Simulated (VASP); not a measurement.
P2C3: single point with PBE

P2C3:

```
P C
1.0
     4.10311    0.00000    0.00000
    -2.05155    3.55340    0.00000
     0.00000    0.00000    5.23251
P C
2 3
Direct
  0.33333 0.66667 0.19911
  0.66667 0.33333 0.80089
  0.33333 0.66667 0.67364
  0.66667 0.33333 0.32636
  0.00000 0.00000 0.00000
```

The cell was generated, and may not be a known phase.

```yaml
Program: VASP 6.6.1
Task: single point
Functional: PBE
Potentials_or_basis: VASP PAW PBE potentials, release 64 (P, C)
Cutoff: 600 eV
k_mesh: 6 × 6 × 4
Occupations: gaussian, width 0.1 eV
Spin: collinear spin
Starting_moments: "[0.0, 0.0, 1.0, 1.0, 1.0] μB"
Dipole_correction: no
Further_INCAR_settings: ALGO = Normal; EDIFF = 1e-06; NBANDS = 23
```

| Item | Value |
| --- | --- |
| Pressure | -26.1 GPa |
| Largest force | 1.743 eV/Å |
| Band gap on the k mesh | zero (filled and empty bands overlap) |
| Net moment | 0.00 μB per cell |
| Valence electrons inside the program's atomic spheres | P 2.21; C 2.02, 2.01 (each value once) |

Forces in eV/Å, atoms in the order of the input:
```
P    0.000  0.000  1.743
P    0.000  0.000 -1.743
C    0.000  0.000 -0.073
C    0.000  0.000  0.073
C    0.000  0.000  0.000
```

Stress tensor (GPa, compression positive):
```
-27.90   0.00   0.00
  0.00 -27.90   0.00
  0.00   0.00 -22.63
```

Levels at points of the mesh, in eV from the Fermi level:
Spin up:
```csv
k point,band 8,band 9,band 10,band 11,band 12,band 13,band 14,band 15
"(0.00, 0.00, 0.00)",-2.39,-1.97,-1.97,-0.66,-0.54,-0.54,0.75,2.32
"(0.50, 0.00, 0.00)",-2.81,-1.40,-1.05,-0.45,0.18,1.98,2.26,3.87
"(0.00, 0.00, 0.50)",-1.94,-1.94,-1.94,-1.62,-1.62,-0.50,1.29,1.67
"(0.50, 0.00, 0.50)",-2.76,-1.09,-0.87,0.35,0.88,1.36,1.73,2.09
```
Spin down:
```tsv
k point	band 7	band 8	band 9	band 10	band 11	band 12	band 13	band 14	band 15	band 16
(0.00, 0.00, 0.00)	-2.88	-2.39	-1.97	-1.97	-0.66	-0.54	-0.54	0.75	2.32	2.32
(0.50, 0.00, 0.00)	-4.67	-2.81	-1.40	-1.05	-0.45	0.18	1.98	2.26	3.87	4.29
(0.00, 0.00, 0.50)	-2.18	-1.94	-1.94	-1.94	-1.62	-1.62	-0.50	1.29	1.67	1.67
(0.50, 0.00, 0.50)	-2.93	-2.76	-1.09	-0.87	0.35	0.88	1.37	1.74	2.09	3.07
```

It took 92 s on 1 thread of Intel Xeon 8259CL, on a shared host, peak memory 0.29 GiB.

Caveat: the stress differs along the axes, from -28 to -23 GPa; forces of over 1 eV/Å act on the atoms, so gaps and moduli don't describe the material at rest.
